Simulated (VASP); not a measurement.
Input of a VASP 6.6.1 run:

Contents of INCAR:

```
ALGO = Normal ; EDIFF = 1E-7
ENCUT = 520 ; GGA = CA
ISIF = 2 ; ISMEAR = 0
LASPH = T ; LCHARG = F
LREAL = F ; LWAVE = F
NBANDS = 35 ; NELM = 60
PREC = Accurate ; SIGMA = 0.05
```

File KPOINTS:

```
k-points
0
Gamma
  12 12 4
```

POSCAR

```
WS2
1.0
    3.0699997110      0.0000000000      0.0000000000
   -1.5349998555      2.6586977394      0.0000000000
    0.0000000000      0.0000000000     11.9320752480
W S
2 4
Direct
    0.3333333333      0.6666666667      0.2500000000
    0.6666666667      0.3333333333      0.7500000000
    0.3333333333      0.6666666667      0.6008596918
    0.6666666667      0.3333333333      0.1008596918
    0.3333333333      0.6666666667      0.8991403082
    0.6666666667      0.3333333333      0.3991403082
```

Potentials or basis: VASP PAW LDA potentials, release 64 (W_sv, S).

Command:

```sh
$ cat potpaw_LDA.64/W_sv/POTCAR potpaw_LDA.64/S/POTCAR > POTCAR
$ mpirun -np 1 vasp_std > vasp.out
```

(1) What does it give for the largest force?

(2) Predict the band gap on the k mesh.

(3) What does it give for the pressure?

Results:

(1) 3.385 eV/Å.

(2) 0.40 eV (least direct gap 0.88 eV).

(3) -13.1 GPa.

Caveat: the cell differs from its parent crystal (atoms shifted along a free coordinate); the stress differs along the axes, from -31 to -4 GPa; spin-orbit coupling is left out, which moves the levels of the heavy elements; forces of over 1 eV/Å act on the atoms, so gaps and moduli don't describe the material at rest.

The LDA single point behind this (6 atoms in its input) took 4 min of wall time on one MPI rank of Intel Xeon Platinum 8375C (Ice Lake). The host was shared, so the time is rough.
